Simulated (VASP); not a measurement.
# CsSrZnSe3 (P1) in VASP: density of states with PBE

Aim: the density of states of CsSrZnSe3 with PBE.

All numbers are computed with VASP 6.6.1; they aren't measurements. Logs are shortened: lines on timing, memory, paths and dates and some standing lists are left out, and cuts for length are marked.

## 1. The cell of the first run

The typed cell holds 12 atoms: a = 4.214 Å, b = 8.407 Å, c = 11.052 Å, α = 90.12°, β = 89.72°, γ = 75.26°.

## 2. Density of states, PBE

POSCAR reads:

```
CsSrZnSe3
1.0
    4.2140840000     -0.0081810000     -0.0102500000
    2.1228490000     -8.1341850000      0.0086010000
    0.0271130000      0.0187920000    -11.0522840000
Sr Cs Se Zn
2 2 6 2
Direct
    0.0140590000      0.9830410000      0.0163360000
    0.0191300000      0.0065310000      0.4850950000
    0.7338350000      0.5136510000      0.7453530000
    0.1416350000      0.4933050000      0.2488830000
    0.3910970000      0.2452750000      0.9300650000
    0.6411420000      0.7498790000      0.4388840000
    0.6123600000      0.7584740000      0.0862650000
    0.4156130000      0.2192650000      0.5500690000
    0.0198310000      0.8900020000      0.7606810000
    0.9101160000      0.1020760000      0.2539170000
    0.4423820000      0.1187870000      0.7541210000
    0.5389650000      0.9142630000      0.2576610000
```

INCAR.step1 reads:

```
SYSTEM = CsSrZnSe3
PREC = Accurate
ENCUT = 520
EDIFF = 1E-6
ISMEAR = -1
SIGMA = 0.1
LREAL = .False.
LASPH = .True.
NELM = 100
ALGO = Normal
ISIF = 2
LWAVE = .False.
LCHARG = .True.
GGA = PE
NBANDS = 61
```

KPOINTS.step1 reads:

```
Automatic mesh
0
Gamma
  5 3 2
  0 0.5 0
```

INCAR.step2 reads:

```
SYSTEM = CsSrZnSe3
PREC = Accurate
ENCUT = 520
EDIFF = 1E-6
ISMEAR = -5
SIGMA = 0.1
LREAL = .False.
LASPH = .True.
NELM = 100
ALGO = Normal
ISIF = 2
LWAVE = .False.
LCHARG = .False.
GGA = PE
LORBIT = 10
NBANDS = 61
NEDOS = 1001
ICHARG = 11
```

KPOINTS.step2 reads:

```
Automatic mesh
0
Gamma
  8 5 3
  0 0 0
```

Potentials or basis: VASP PAW PBE potentials, release 64 (Sr_sv, Cs_sv, Se, Zn).

Started as:

```bash
$ cat potpaw_PBE.64/Sr_sv/POTCAR potpaw_PBE.64/Cs_sv/POTCAR potpaw_PBE.64/Se/POTCAR potpaw_PBE.64/Zn/POTCAR > POTCAR
$ cp INCAR.step1 INCAR
$ cp KPOINTS.step1 KPOINTS
$ mpirun -np 1 vasp_std > vasp.out
$ cp INCAR.step2 INCAR
$ cp KPOINTS.step2 KPOINTS
$ mpirun -np 1 vasp_std > vasp.out
```

OUTCAR:

```text
SYSTEM = CsSrZnSe3
   PREC = Accurate
   ENCUT = 520
   EDIFF = 1E-6
   ISMEAR = -5
   LREAL = .False.
   LASPH = .True.
   NELM = 100
   ISIF = 2
   GGA = PE
   LORBIT = 10
   ICHARG = 11

 ion  position               nearest neighbor table
   1  0.014  0.983  0.016-  10 2.80   7 2.85   9 2.93   7 2.94   5 3.12   5 3.17  12 3.43  12 3.46
                            11 3.74  11 3.77
   2  0.019  0.007  0.485-  10 2.69   8 2.80   8 2.83   6 2.98   6 3.03   9 3.20  12 3.29  12 3.44
                            11 3.72  11 3.79
   3  0.734  0.514  0.745-
   4  0.142  0.493  0.249-
   5  0.391  0.245  0.930-  11 2.20   1 3.12   1 3.17
   6  0.641  0.750  0.439-  12 2.41   2 2.98   2 3.03
   7  0.612  0.758  0.086-  12 2.28   1 2.85   1 2.94
   8  0.416  0.219  0.550-  11 2.40   2 2.80   2 2.83
   9  0.020  0.890  0.761-  11 2.69   1 2.93   2 3.20
  10  0.910  0.102  0.254-  12 2.49   2 2.69  12 2.72   1 2.80
  11  0.442  0.119  0.754-   5 2.20   8 2.40   9 2.69   2 3.72   1 3.74   1 3.77   2 3.79
  12  0.539  0.914  0.258-   7 2.28   6 2.41  10 2.49  10 2.72   2 3.29   1 3.43   2 3.44   1 3.46

  LATTYP: Found a triclinic cell.
 ALAT       =     4.2141044067
 B/A-ratio  =     1.9911234533
 C/A-ratio  =     2.6227003808
 COS(alpha) =     0.0045046302
 COS(beta)  =     0.0048821317
 COS(gamma) =     0.2473536352

  Lattice vectors:

 A1 = (  -4.2140840000,   0.0081810000,   0.0102500000)
 A2 = (  -2.0912350000,  -8.1260040000,   0.0188510000)
 A3 = (  -0.0271130000,  -0.0187920000,  11.0522840000)

Analysis of symmetry for initial positions (statically):
=====================================================================
 Subroutine PRICEL returns:
 Original cell was already a primitive cell.

 Routine SETGRP: Setting up the symmetry group for a
 triclinic supercell.

 Subroutine GETGRP returns: Found  1 space group operations
 (whereof  1 operations were pure point group operations)
 out of a pool of  2 trial point group operations.

The static configuration has the point symmetry C_1 .

Analysis of symmetry for dynamics (positions and initial velocities):
=====================================================================
 Subroutine PRICEL returns:
 Original cell was already a primitive cell.

 Routine SETGRP: Setting up the symmetry group for a
 triclinic supercell.

 Subroutine GETGRP returns: Found  1 space group operations
 (whereof  1 operations were pure point group operations)
 out of a pool of  2 trial point group operations.

The dynamic configuration has the point symmetry C_1 .

 Subroutine INISYM returns: Found  1 space group operations
 (whereof  1 operations are pure point group operations),
 and found     1 'primitive' translations

----------------------------------------------------------------------------------------

                                     Primitive cell

  volume of cell :     378.6564

  direct lattice vectors                    reciprocal lattice vectors
     4.214084000 -0.008181000 -0.010250000     0.237421458  0.061962670  0.000687786
     2.122849000 -8.134185000  0.008601000    -0.000239297 -0.123000620 -0.000209723
     0.027113000  0.018792000-11.052284000    -0.000220373 -0.000153185 -0.090479837

  length of vectors
     4.214104407  8.406635919 11.052333232     0.245374803  0.123001031  0.090480235

  position of ions in fractional coordinates (direct lattice)
     0.014059000  0.983041000  0.016336000
     0.019130000  0.006531000  0.485095000
     0.733835000  0.513651000  0.745353000
     0.141635000  0.493305000  0.248883000
     0.391097000  0.245275000  0.930065000
     0.641142000  0.749879000  0.438884000
     0.612360000  0.758474000  0.086265000
     0.415613000  0.219265000  0.550069000
     0.019831000  0.890002000  0.760681000
     0.910116000  0.102076000  0.253917000
     0.442382000  0.118787000  0.754121000
     0.538965000  0.914263000  0.257661000

  ion indices of the primitive-cell ions
[... 34 lines left out ...]

 TETIRR: Found    358 inequivalent tetrahedra from      720

 Subroutine IBZKPT returns following result:
 ===========================================

 Found     61 irreducible k-points:

 Following reciprocal coordinates:
            Coordinates               Weight
  0.000000  0.000000  0.000000      1.000000
  0.125000  0.000000  0.000000      2.000000
  0.250000  0.000000  0.000000      2.000000
  0.375000  0.000000  0.000000      2.000000
  0.500000  0.000000  0.000000      1.000000
  0.000000  0.200000  0.000000      2.000000
[... 16 lines left out ...]
  0.125000  0.000000  0.333333      2.000000
  0.250000 -0.000000  0.333333      2.000000
 [... further k-points ...]
   k-points           NKPTS =     61   k-points in BZ     NKDIM =     61   number of bands    NBANDS=     61
   number of dos      NEDOS =   1001   number of ions     NIONS =     12
   total plane-waves  NPLWV = 172032
   dimension x,y,z NGX =    32 NGY =   64 NGZ =   84
   dimension x,y,z NGXF=    64 NGYF=  128 NGZF=  168
   ions per type =               2   2   6   2
   NGX,Y,Z   is equivalent  to a cutoff of  12.62, 12.66, 12.64 a.u.
   NGXF,Y,Z  is equivalent  to a cutoff of  25.25, 25.31, 25.27 a.u.
 SYSTEM =  CsSrZnSe3
   PREC   = accura    normal or accurate (medium, high low for compatibility)
   ISTART =      0    job   : 0-new  1-cont  2-samecut
   ICHARG =     11    charge: 1-file 2-atom 10-const
   ISPIN  =      1    spin polarized calculation?
   LNONCOLLINEAR =      F non collinear calculations
   LSORBIT =      F    spin-orbit coupling
   LASPH  =      T    aspherical Exc in radial PAW
   ENCUT  =  520.0 eV  38.22 Ry    6.18 a.u.   7.84 15.63 20.55*2*pi/ulx,y,z
   NELM   =    100;   NELMIN=  2; NELMDL=  0     # of ELM steps
   EDIFF  = 0.1E-05   stopping-criterion for ELM
   LREAL  =      F    real-space projection
   EDIFFG = 0.1E-04   stopping-criterion for IOM
   NSW    =      0    number of steps for IOM
   IBRION =     -1    ionic relax: 0-MD 1-quasi-New 2-CG
   NFREE  =      0    steps in history (QN), initial steepest desc. (CG)
   ISIF   =      2    stress and relaxation
   ISYM   =      2    0-nonsym 1-usesym 2-fastsym
   POTIM  = 0.5000    time-step for ionic-motion
   TEBEG  =    0.0;   TEEND  =   0.0 temperature during run
   PSTRESS=    0.0 pullay stress
   NELECT =      98.0000    total number of electrons
   NUPDOWN=      -1.0000    fix difference up-down
   EMIN   =  10.00;   EMAX   =-10.00  energy-range for DOS
   EFERMI =   0.00;   METHOD = LEGACY
   ISMEAR =    -5;   SIGMA  =   0.10  broadening in eV -4-tet -1-fermi 0-gaus
   EFERMI_NEDOS =   21; number of points for ismear=-14 and -15
   IALGO  =     38    algorithm
   IMIX   =      4    mixing-type and parameters
     AMIX     =   0.40;   BMIX     =  1.00
     AMIX_MAG =   1.60;   BMIX_MAG =  1.00
  volume/ion in A,a.u.               =      31.55       212.94
  Fermi-wavevector in a.u.,A,eV,Ry     =   1.043282  1.971517 14.809091  1.088437
  Thomas-Fermi vector in A             =   2.177984
   LORBIT       =     10    0 simple, 1 ext, 2 COOP (PROOUT), +10 PAW based schemes
   GGA     = PE    functional components
   LHFCALC =     F    Hartree Fock is set to
   AEXX    =    0.0000 exact exchange contribution
   IVDW    =     0    specifies the selected vdW correction
   LEPSILON=     F    determine dielectric tensor
   LRPA    =     F    only Hartree local field effects (RPA)
 non-spin polarized calculation
 Fermi weights with tetrahedron method with Bloechl corrections
  energy-cutoff  :      520.00
  volume of cell :      378.66
 maximum number of plane-waves:     10224

 number of electron      97.9999998 magnetization

 Free energy of the ion-electron system (eV)
  ---------------------------------------------------
  ext. energy  EPLUGINS =         0.00000000
  ---------------------------------------------------
  free energy    TOTEN  =       -39.93425539 eV

  energy without entropy =      -39.93425539  energy(sigma->0) =      -39.93425539

 E-fermi :   0.8235     XC(G=0):  -8.4309

 val. band max:        0.8768954198   @ k =   0.0000   0.0000   0.0000
 cond. band min:       0.8067548293   @ k =  -0.2500  -0.2000   0.3333
 fundamental gap:     -0.0701405905
 Fermi energy:         0.8235136408

 k-point     1 :       0.0000    0.0000    0.0000
  band No.  band energies     occupation
      1     -32.4240      2.00000
      2     -32.1972      2.00000
      3     -19.8709      2.00000
      4     -19.6922      2.00000
      5     -14.8087      2.00000
      6     -14.6643      2.00000
[... 1525 lines left out ...]
     60       6.6414      0.00000
     61       6.7544      0.00000

 [... further k-points ...]

------------------------ aborting loop because EDIFF is reached ----------------------------------------

  FORCE on cell =-STRESS in cart. coord.  units (eV):
  Direction    XX          YY          ZZ          XY          YZ          ZX
  --------------------------------------------------------------------------------------
  -------------------------------------------------------------------------------------
  Total        8.3443824      9.4883145     17.4519747      1.6204262      3.7663725     -0.3253787
  in kB       35.3068885     40.1471129     73.8430834      6.8563742     15.9363373     -1.3767475
  external PRESSURE =      49.7656950 kB  Pullay stress =       0.0000000 kB

 VOLUME and BASIS-vectors are now :
 -----------------------------------------------------------------------------
  energy-cutoff  :      520.00
  volume of cell :      378.66
      direct lattice vectors                 reciprocal lattice vectors
     4.214084000 -0.008181000 -0.010250000     0.237421458  0.061962670  0.000687786
     2.122849000 -8.134185000  0.008601000    -0.000239297 -0.123000620 -0.000209723
     0.027113000  0.018792000-11.052284000    -0.000220373 -0.000153185 -0.090479837

 POSITION                                       TOTAL-FORCE (eV/Angst)
 -----------------------------------------------------------------------------------
      2.14654     -7.99605     -0.17224        -0.151818     -0.535508      0.973487
      0.10763     -0.04416     -5.36155         0.021999      1.428546     -1.837289
      4.20305     -4.17013     -8.24096         0.036028     -0.203294      0.091250
      1.65082     -4.00912     -2.74793         0.591457      0.695222     -0.063192
      2.19401     -1.98083    -10.28124        -0.163175     -0.959458     -1.595270
      4.30561     -6.09665     -4.85079        -0.217205      0.195239     -0.259504
      4.19300     -6.17296     -0.95318        -0.099970      1.240240      1.088867
      2.23181     -1.77661     -6.08189        -0.270056     -1.478211     -0.640781
      1.99353     -7.22531     -8.39981         0.172351     -0.352304      0.680289
      4.05888     -0.83298     -2.81481         0.221991     -0.998969      0.702032
      2.13685     -0.95568     -8.33827         0.009611      1.547201      1.528457
      4.21907     -7.43635     -2.84540        -0.151212     -0.578705     -0.668347
 -----------------------------------------------------------------------------------
    total drift:                               -0.001815      0.006400      0.001387

  FREE ENERGIE OF THE ION-ELECTRON SYSTEM (eV)
  ---------------------------------------------------
  free  energy   TOTEN  =       -39.9342553930 eV

  energy  without entropy=      -39.9342553930  energy(sigma->0) =      -39.93425539

 total charge

# of ion       s       p       d       tot
------------------------------------------
    1        2.023   5.800   0.284   8.107
    2        2.028   5.810   0.324   8.161
    3        1.835   4.701   0.033   6.569
    4        1.838   4.700   0.046   6.584
    5        1.454   2.395   0.021   3.870
    6        1.459   2.367   0.014   3.840
    7        1.452   2.463   0.020   3.935
    8        1.456   2.417   0.015   3.888
    9        1.461   2.314   0.009   3.784
   10        1.455   2.465   0.018   3.938
   11        0.574   0.458   9.767  10.799
   12        0.560   0.501   9.775  10.836
--------------------------------------------------
tot         17.595  36.391  20.324  74.310
```

Wall time 11 min (1 thread of Intel Xeon 6975P-C (Granite Rapids), shared host); peak memory 1.3 GiB.

What came out:

| Quantity | Value |
| --- | --- |
| Valence electrons inside the program's atomic spheres | Sr 8.11, 8.16; Cs 6.57, 6.58; Se 3.87, 3.84, 3.94, 3.89, 3.78; Zn 10.80, 10.84 |

Caveat: spin-orbit coupling is left out, which moves the levels of the heavy elements; tetrahedron occupations give inexact forces and stress in metals.
